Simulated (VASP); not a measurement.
# Pb (Fm-3m) in VASP: a series of runs

Pb is run at these levels: PBE0, r2SCAN50; tasks: single point.

Program: VASP 6.6.1. These are calculated values, not measurements. Logs are shortened: lines on timing, memory, paths and dates and some standing lists are left out, and cuts for length are marked.

## (1) The cell of the first run

Symmetry: Fm-3m, No. 225, cubic system. The conventional cell has a = 4.950 Å, b = 4.950 Å, c = 4.950 Å, α = 90.00°, β = 90.00°, γ = 90.00°. Within 4.6 Å of Pb (site symmetry m-3m) lie 12 Pb at 3.50 Å.

## (2) Single point, PBE0, non-collinear spin, zero start, spin-orbit coupling

Contents of POSCAR:

```
Pb
1.0
    0.0000000000      2.4750200000      2.4750200000
    2.4750200000      0.0000000000      2.4750200000
    2.4750200000      2.4750200000      0.0000000000
Pb
1
Direct
    0.0000000000      0.0000000000      0.0000000000
```

Contents of INCAR.step1:

```
SYSTEM = Pb
PREC = Accurate ; ENCUT = 520
EDIFF = 1E-5 ; ISMEAR = -1
SIGMA = 0.05 ; LREAL = .FALSE.
LASPH = .TRUE. ; NELM = 150
ALGO = Normal ; ISIF = 2
LWAVE = .TRUE. ; MAGMOM = 0 0 0
LORBIT = 11 ; LSORBIT = .TRUE.
GGA_COMPAT = .FALSE. ; LORBMOM = .TRUE.
GGA = PE ; NBANDS = 25
```

Contents of INCAR.step2:

```
SYSTEM = Pb
PREC = Accurate ; ENCUT = 520
EDIFF = 1E-6 ; ISMEAR = -1
SIGMA = 0.05 ; LREAL = .FALSE.
LASPH = .TRUE. ; NELM = 150
ALGO = Normal ; ISIF = 2
LWAVE = .FALSE. ; LCHARG = .TRUE.
MAGMOM = 0 0 0 ; LORBIT = 11
LSORBIT = .TRUE. ; GGA_COMPAT = .FALSE.
LORBMOM = .TRUE. ; GGA = PE
LHFCALC = .TRUE. ; AEXX = 0.25
PRECFOCK = Normal ; LVHAR = .TRUE.
ISTART = 1 ; NBANDS = 25
```

Contents of KPOINTS:

```
regular mesh
0
G
  4 4 4
  0 0 0
```

Potentials or basis: VASP PAW PBE potentials, release 64 (Pb_d).

Launch:

```sh
> cat potpaw_PBE.64/Pb_d/POTCAR > POTCAR
> cp INCAR.step1 INCAR
> mpirun -np 1 vasp_ncl > vasp.out
> cp INCAR.step2 INCAR
> mpirun -np 1 vasp_ncl > vasp.out
```

OUTCAR:

```text
SYSTEM = Pb
   PREC = Accurate
   ENCUT = 520
   EDIFF = 1E-6
   ISMEAR = -1
   LREAL = .FALSE.
   LASPH = .TRUE.
   NELM = 150
   ISIF = 2
   LORBIT = 11
   LSORBIT = .TRUE.
   GGA = PE
   LHFCALC = .TRUE.
   AEXX = 0.25
   PRECFOCK = Normal
   ISTART = 1

 ion  position               nearest neighbor table
   1  0.000  0.000  0.000-

  LATTYP: Found a face centered cubic cell.
 ALAT       =     4.9500400000

  Lattice vectors:

 A1 = (   0.0000000000,   2.4750200000,   2.4750200000)
 A2 = (   2.4750200000,   0.0000000000,   2.4750200000)
 A3 = (   2.4750200000,   2.4750200000,   0.0000000000)

Analysis of symmetry for initial positions (statically):
=====================================================================
 Subroutine PRICEL returns:
 Original cell was already a primitive cell.

 Routine SETGRP: Setting up the symmetry group for a
 face centered cubic supercell.

 Subroutine GETGRP returns: Found 48 space group operations
 (whereof 48 operations were pure point group operations)
 out of a pool of 48 trial point group operations.

The static configuration has the point symmetry O_h .

Analysis of symmetry for dynamics (positions and initial velocities):
=====================================================================
 Subroutine PRICEL returns:
 Original cell was already a primitive cell.

 Routine SETGRP: Setting up the symmetry group for a
 face centered cubic supercell.

 Subroutine GETGRP returns: Found 48 space group operations
 (whereof 48 operations were pure point group operations)
 out of a pool of 48 trial point group operations.

The dynamic configuration has the point symmetry O_h .

Analysis of structural, dynamic, and magnetic symmetry:
=====================================================================
 Subroutine PRICEL returns:
 Original cell was already a primitive cell.

 Routine SETGRP: Setting up the symmetry group for a
 face centered cubic supercell.

 Subroutine GETGRP returns: Found 48 space group operations
 (whereof 48 operations were pure point group operations)
 out of a pool of 48 trial point group operations.

The overall configuration has the point symmetry O_h .

 Subroutine INISYM returns: Found 48 space group operations
 (whereof 48 operations are pure point group operations),
 and found     1 'primitive' translations

----------------------------------------------------------------------------------------

                                     Primitive cell

  volume of cell :      30.3226

  direct lattice vectors                    reciprocal lattice vectors
     0.000000000  2.475020000  2.475020000    -0.202018570  0.202018570  0.202018570
     2.475020000  0.000000000  2.475020000     0.202018570 -0.202018570  0.202018570
     2.475020000  2.475020000  0.000000000     0.202018570  0.202018570 -0.202018570

  length of vectors
     3.500206851  3.500206851  3.500206851     0.349906427  0.349906427  0.349906427

  position of ions in fractional coordinates (direct lattice)
     0.000000000  0.000000000  0.000000000

  ion indices of the primitive-cell ions
   primitive index   ion index
                 1           1

----------------------------------------------------------------------------------------

 KPOINTS: regular mesh

Automatic generation of k-mesh.
 Grid dimensions read from file:
 generate k-points for:    4    4    4

 Generating k-lattice:

  Cartesian coordinates                     Fractional coordinates (reciprocal lattice)
    -0.050504642  0.050504642  0.050504642     0.250000000  0.000000000  0.000000000
     0.050504642 -0.050504642  0.050504642     0.000000000  0.250000000  0.000000000
     0.050504642  0.050504642 -0.050504642     0.000000000  0.000000000  0.250000000

  Length of vectors
     0.087476607  0.087476607  0.087476607

  Shift w.r.t. Gamma in fractional coordinates (k-lattice)
     0.000000000  0.000000000  0.000000000

 Subroutine IBZKPT returns following result:
 ===========================================

 Found      8 irreducible k-points:

 Following reciprocal coordinates:
            Coordinates               Weight
  0.000000  0.000000  0.000000      1.000000
  0.250000  0.000000  0.000000      8.000000
  0.500000  0.000000  0.000000      4.000000
  0.250000  0.250000  0.000000      6.000000
  0.500000  0.250000  0.000000     24.000000
 -0.250000  0.250000  0.000000     12.000000
  0.500000  0.500000  0.000000      3.000000
 -0.250000  0.500000  0.250000      6.000000
   k-points           NKPTS =      8   k-points in BZ     NKDIM =     64   number of bands    NBANDS=     25
   number of dos      NEDOS =    301   number of ions     NIONS =      1
   total plane-waves  NPLWV =  21952
   dimension x,y,z NGX =    28 NGY =   28 NGZ =   28
   dimension x,y,z NGXF=    56 NGYF=   56 NGZF=   56
   ions per type =               1
   NGX,Y,Z   is equivalent  to a cutoff of  13.30, 13.30, 13.30 a.u.
   NGXF,Y,Z  is equivalent  to a cutoff of  26.60, 26.60, 26.60 a.u.
 SYSTEM =  Pb
   PREC   = accura    normal or accurate (medium, high low for compatibility)
   ISTART =      1    job   : 0-new  1-cont  2-samecut
   ICHARG =      0    charge: 1-file 2-atom 10-const
   ISPIN  =      1    spin polarized calculation?
   LNONCOLLINEAR =      T non collinear calculations
   LSORBIT =      T    spin-orbit coupling
   LASPH  =      T    aspherical Exc in radial PAW
   ENCUT  =  520.0 eV  38.22 Ry    6.18 a.u.   6.51  6.51  6.51*2*pi/ulx,y,z
   NELM   =    150;   NELMIN=  2; NELMDL=  0     # of ELM steps
   EDIFF  = 0.1E-05   stopping-criterion for ELM
   LREAL  =      F    real-space projection
   EDIFFG = 0.1E-04   stopping-criterion for IOM
   NSW    =      0    number of steps for IOM
   IBRION =     -1    ionic relax: 0-MD 1-quasi-New 2-CG
   NFREE  =      0    steps in history (QN), initial steepest desc. (CG)
   ISIF   =      2    stress and relaxation
   ISYM   =      3    0-nonsym 1-usesym 2-fastsym
   POTIM  = 0.5000    time-step for ionic-motion
   TEBEG  =    0.0;   TEEND  =   0.0 temperature during run
   PSTRESS=    0.0 pullay stress
   NELECT =      14.0000    total number of electrons
   NUPDOWN=      -1.0000    fix difference up-down
   EMIN   =  10.00;   EMAX   =-10.00  energy-range for DOS
   EFERMI =   0.00;   METHOD = LEGACY
   ISMEAR =    -1;   SIGMA  =   0.05  broadening in eV -4-tet -1-fermi 0-gaus
   EFERMI_NEDOS =   21; number of points for ismear=-14 and -15
   IALGO  =     38    algorithm
   IMIX   =      1    mixing-type and parameters
     AMIX     =   0.40;   BMIX     =  1.00
     AMIX_MAG =   1.60;   BMIX_MAG =  1.00
  volume/ion in A,a.u.               =      30.32       204.63
  Fermi-wavevector in a.u.,A,eV,Ry     =   1.265306  2.391081 21.782907  1.600999
  Thomas-Fermi vector in A             =   2.398566
   LORBIT       =     11    0 simple, 1 ext, 2 COOP (PROOUT), +10 PAW based schemes
   GGA     = PE    functional components
   LHFCALC =     T    Hartree Fock is set to
   PRECFOCK=normal    Normal, Fast or Accurate (Low or Medium for compatibility)
   ENCUT4O =  -1.0   cutoff for four orbital integrals eV
   NKREDX  =     1    reduce k-point grid by
   NKREDY  =     1    reduce k-point grid by
   NKREDZ  =     1    reduce k-point grid by
   AEXX    =    0.2500 exact exchange contribution
   HFSCREEN=    0.0000 screening length (either q_TF or 0.3 A-1)
   HFSCREENC=   0.0000 screening length for correlation (either q_TF or 0.3 A-1)
   ENCUTFOCK=  -1.0 apply spherical cutoff to Coloumb kernel
   IVDW    =     0    specifies the selected vdW correction
   LEPSILON=     F    determine dielectric tensor
   LRPA    =     F    only Hartree local field effects (RPA)
  energy-cutoff  :      520.00
  volume of cell :       30.32
 maximum number of plane-waves:      1738
 NGX is ok and might be reduce to    28

 number of electron      13.9999999 magnetization       0.0000001      0.0000446      0.0000728

 number of electron      13.9999999 magnetization      -0.0000872      0.0291861      0.0403869

 Free energy of the ion-electron system (eV)
  ---------------------------------------------------
  ext. energy  EPLUGINS =         0.00000000
  ---------------------------------------------------
  free energy    TOTEN  =        -4.92505046 eV

  energy without entropy =       -4.91853751  energy(sigma->0) =       -4.92179398

 E-fermi :   7.6781     XC(G=0):  -8.0494

 val. band max:        7.1975039562   @ k =  -0.2500   0.5000   0.2500
 cond. band min:       7.6780801059   @ k =  -0.2500   0.2500   0.0000
 fundamental gap:      0.4805761497
 Fermi energy:         7.6780703927

 k-point     1 :       0.0000    0.0000    0.0000
  band No.  band energies     occupation
      1     -13.7679      1.00000
      2     -13.7670      1.00000
      3     -13.7655      1.00000
      4     -13.7646      1.00000
      5     -11.1605      1.00000
      6     -11.1541      1.00000
[... 17 lines left out ...]
     24      20.6848      0.00000
     25      20.7204      0.00000

 k-point     2 :       0.2500    0.0000    0.0000
  band No.  band energies     occupation
      1     -13.7598      1.00000
      2     -13.7573      1.00000
      3     -13.7269      1.00000
      4     -13.7247      1.00000
      5     -11.1182      1.00000
      6     -11.1105      1.00000
[... 17 lines left out ...]
     24      20.6918      0.00000
     25      20.7753      0.00000
[... 138 lines left out ...]
     24      27.0208      0.00000
     25      28.2251      0.00000

 k-point     8 :      -0.2500    0.5000    0.2500
  band No.  band energies     occupation
      1     -13.7163      1.00000
      2     -13.7142      1.00000
      3     -13.6951      1.00000
      4     -13.6943      1.00000
      5     -11.1169      1.00000
      6     -11.1123      1.00000
[... 17 lines left out ...]
     24      20.6128      0.00000
     25      21.2872      0.00000

------------------------ aborting loop because EDIFF is reached ----------------------------------------

  FORCE on cell =-STRESS in cart. coord.  units (eV):
  Direction    XX          YY          ZZ          XY          YZ          ZX
  --------------------------------------------------------------------------------------
  -------------------------------------------------------------------------------------
  Total       -0.0284317     -0.0284317     -0.0284317      0.0000000     -0.0000000      0.0000000
  in kB       -1.5022699     -1.5022699     -1.5022699      0.0000000     -0.0000000      0.0000000
  external PRESSURE =      -1.5022699 kB  Pullay stress =       0.0000000 kB

 VOLUME and BASIS-vectors are now :
 -----------------------------------------------------------------------------
  energy-cutoff  :      520.00
  volume of cell :       30.32
      direct lattice vectors                 reciprocal lattice vectors
     0.000000000  2.475020000  2.475020000    -0.202018570  0.202018570  0.202018570
     2.475020000  0.000000000  2.475020000     0.202018570 -0.202018570  0.202018570
     2.475020000  2.475020000  0.000000000     0.202018570  0.202018570 -0.202018570

 POSITION                                       TOTAL-FORCE (eV/Angst)
 -----------------------------------------------------------------------------------
      0.00000      0.00000      0.00000        -0.000000     -0.000000     -0.000000
 -----------------------------------------------------------------------------------
    total drift:                                0.000000     -0.000000      0.000000

  FREE ENERGIE OF THE ION-ELECTRON SYSTEM (eV)
  ---------------------------------------------------
  free  energy   TOTEN  =        -4.9250504560 eV

  energy  without entropy=       -4.9185375086  energy(sigma->0) =       -4.92179398

 orbital moment (x)

 # of ion     p       d       tot
 ----------------------------------------
  1         0.000  -0.000   0.000
 ----------------------------------------
            0.000  -0.000   0.000

 orbital moment (y)

 # of ion     p       d       tot
 ----------------------------------------
  1         0.001  -0.000   0.000
 ----------------------------------------
            0.001  -0.000   0.000

 orbital moment (z)

 # of ion     p       d       tot
 ----------------------------------------
  1         0.001  -0.000   0.001
 ----------------------------------------
            0.001  -0.000   0.001

 Spin-Orbit-Coupling matrix elements

 Ion:    1  E_soc:     -0.9985257
 l=   1
     0.0000000    -0.1016635    -0.1016648
    -0.1016635     0.0000000    -0.1016606
    -0.1016648    -0.1016606     0.0000000
 l=   2
     0.0000000    -0.0130350     0.0000000    -0.0130350    -0.0517229
    -0.0130350     0.0000000    -0.0387923    -0.0130350    -0.0129308
     0.0000000    -0.0387923     0.0000000    -0.0387924     0.0000000
    -0.0130350    -0.0130350    -0.0387924     0.0000000    -0.0129308
    -0.0517229    -0.0129308     0.0000000    -0.0129308     0.0000000
 l=   3
     0.0000000     0.0000000     0.0000000     0.0000000     0.0000000     0.0000000     0.0000000
     0.0000000     0.0000000     0.0000000     0.0000000     0.0000000     0.0000000     0.0000000
     0.0000000     0.0000000     0.0000000     0.0000000     0.0000000     0.0000000     0.0000000
     0.0000000     0.0000000     0.0000000     0.0000000     0.0000000     0.0000000     0.0000000
     0.0000000     0.0000000     0.0000000     0.0000000     0.0000000     0.0000000     0.0000000
     0.0000000     0.0000000     0.0000000     0.0000000     0.0000000     0.0000000     0.0000000
     0.0000000     0.0000000     0.0000000     0.0000000     0.0000000     0.0000000     0.0000000

 total charge

# of ion       s       p       d       tot
------------------------------------------
    1        1.403   0.745   9.820  11.969

 magnetization (x)

# of ion       s       p       d       tot
------------------------------------------
    1        0.000  -0.000   0.000  -0.000

 magnetization (y)

# of ion       s       p       d       tot
------------------------------------------
    1        0.000  -0.000  -0.000  -0.000

 magnetization (z)

# of ion       s       p       d       tot
------------------------------------------
    1        0.000  -0.000  -0.000  -0.000
```

It took 49 min on 1 thread of Intel Xeon Platinum 8488C (Sapphire Rapids), shared host; peak memory 0.24 GiB.

What came out:

* Free energy: -4.9251 eV
* Pressure: -0.2 GPa
* Net moment: 0.05 μB per cell
* Valence electrons inside the program's atomic spheres: Pb 11.97

Moments on the atoms (μB; x, y, z):
```
Pb  0.00 0.00 0.00
```

Caveat: the k points lie up to 0.55 Å⁻¹ apart; a moment this small can come from the mesh or the smearing; the PAW data sets were made with another functional, which shifts forces and pressure a little.

## (3) Single point, r2SCAN50

This run uses another cell than the first one, of 31.54 Å³/atom.

Contents of POSCAR:

```
Pb
1.0
    0.0000000000      2.5075897876      2.5075897876
    2.5075897876      0.0000000000      2.5075897876
    2.5075897876      2.5075897876      0.0000000000
Pb
1
Direct
    0.0000000000      0.0000000000      0.0000000000
```

Contents of INCAR.step1:

```
  PREC = Accurate
  ENCUT = 520
  EDIFF = 1E-5
  ISMEAR = -1
  SIGMA = 0.05
  LREAL = F
  LASPH = T
  NELM = 80
  ALGO = Normal
  ISIF = 2
  LWAVE = T
  LCHARG = F
  GGA = PE
  NBANDS = 13
```

Contents of INCAR.step2:

```
  PREC = Accurate
  ENCUT = 520
  EDIFF = 1E-6
  ISMEAR = -1
  SIGMA = 0.05
  LREAL = F
  LASPH = T
  NELM = 80
  ALGO = Normal
  ISIF = 2
  LWAVE = F
  LCHARG = F
  METAGGA = R2SCAN
  LHFCALC = T
  AEXX = 0.5
  LMIXTAU = T
  PRECFOCK = Normal
  ISTART = 1
  NBANDS = 13
```

Contents of KPOINTS:

```
Automatic mesh
0
Gamma
  5 5 5
```

Potentials or basis: VASP PAW PBE potentials, release 64 (Pb_d).

Launch:

```sh
> cat potpaw_PBE.64/Pb_d/POTCAR > POTCAR
> cp INCAR.step1 INCAR
> mpirun -np 1 vasp_std > vasp.out
> cp INCAR.step2 INCAR
> mpirun -np 1 vasp_std > vasp.out
```

It took 3.2 min on 1 thread of Intel Xeon 6975P-C (Granite Rapids), shared host; peak memory 0.17 GiB.

Results (log left out):

```
Free energy            : -32.6448 eV
Pressure               : -3.0 GPa
Band gap on the k mesh : zero (bands 7 and 8 overlap by 10.85 eV)
```

Levels at points of the mesh, in eV from the Fermi level:
```csv
k point,band 4,band 5,band 6,band 7,band 8,band 9,band 10,band 11
"(0.00, 0.00, 0.00)",-21.27,-21.27,-14.69,10.10,10.10,10.10,12.78,14.17
```

Caveat: the k points lie up to 0.43 Å⁻¹ apart, too coarse for converged energies and pressures of a metal; the PAW data sets were made with another functional, which shifts forces and pressure a little; spin-orbit coupling is left out, which moves the levels of the heavy elements.

The gap in the log of VASP goes by the Fermi energy; the results here count the filled bands.